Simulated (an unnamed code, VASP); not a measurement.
## One calculation of HfSi3, two programs

Contents of INCAR:

```
PREC     = Accurate       # precision mode
ENCUT    = 500            # plane-wave cutoff, eV
EDIFF    = 1E-6           # SCF threshold, eV
ISMEAR   = -1             # smearing method
SIGMA    = 0.04           # smearing width, eV
LREAL    = False          # projectors in reciprocal space
LASPH    = True           # aspherical terms in the spheres
NELM     = 120            # most SCF steps
ALGO     = Normal         # electronic algorithm
ISIF     = 2              # what is computed and relaxed
LWAVE    = False          # write WAVECAR
LCHARG   = False          # write CHGCAR
GGA      = PE             # functional
NBANDS   = 19             # bands
GGA_COMPAT= False
```

Contents of KPOINTS:

```
regular mesh
0
Gamma
  5 5 5
```

POSCAR

```
HfSi3
1.0
    4.0674960000      0.0000000000      0.0000000000
    0.0000000000      4.0674960000      0.0000000000
    0.0000000000      0.0000000000      4.0674960000
Hf Si
1 3
Direct
    0.0000000000      0.0000000000      0.0000000000
    0.0000000000      0.5000000000      0.5000000000
    0.5000000000      0.0000000000      0.5000000000
    0.5000000000      0.5000000000      0.0000000000
```

Input for the unnamed code:

```yaml
crystal:
  lattice:
    - [4.067496, 0.0, 0.0]
    - [0.0, 4.067496, 0.0]
    - [0.0, 0.0, 4.067496]
  atoms:
    - { symbol: Hf, position: [0.0, 0.0, 0.0] }
    - { symbol: Si, position: [0.0, 0.5, 0.5] }
    - { symbol: Si, position: [0.5, 0.0, 0.5] }
    - { symbol: Si, position: [0.5, 0.5, 0.0] }
  symmetry: { tolerance: 0.0003 }
kpoints:
  mp_grid: { grid: [5, 5, 5], shift: [0, 0, 0] }
magnetization:
  spin_polarized: false
scf:
  occupations: { method: fermi_dirac, width: 0.04 }
hamiltonian:
  pseudopotentials: { kind: paw }
  xc: pbe
basis:
  ecutwfc: 420
output:
  forces: true
  stress: true
  eigenvalues: true
```

Alike in both runs: task single point; functional PBE; k mesh 5 × 5 × 5; occupations fermi-dirac, width 0.04 eV; no spin polarisation.

|  | VASP | unnamed code |
| --- | --- | --- |
| version | VASP 6.6.1 | unnamed code |
| potentials or method | VASP PAW PBE potentials, release 64 (Hf_pv, Si) | PAW plane waves |
| plane-wave cutoff (eV) | 500 | 420 |
| valence electrons in the cell | 22 | 38 |

```csv
,VASP,unnamed code,unnamed code less VASP
gap on the k mesh at the Fermi level (eV),none,none,-
pressure (GPa),-6.0,-5.7,+0.30
```

A gap of «none» marks a metal or a gap that the smearing closes. VASP's potentials hold 22 valence electrons a cell and the unnamed code's 38, so a difference there can come from the potentials and not from the codes.

Spin-orbit coupling is off throughout.

How long it took:

|  | unnamed code | VASP |
| --- | --- | --- |
| wall time | 0.87 s | not given |
| run on | 1 thread | 1 core |
| processor | Intel Xeon 6975P-C (Granite Rapids) | Intel Xeon Platinum 8375C (Ice Lake) |
| launch command | `dft run input.yaml --threads 1 --pin off --max-ram 2560MiB --backend cpu --events-out ev --progress --plain --runs-dir out` | `mpirun -np 1 vasp_std > vasp.out` |

Each run was timed once on a host shared with other jobs, which can slow it. A run may also have computed things that aren't shown. The unnamed code was a development build.
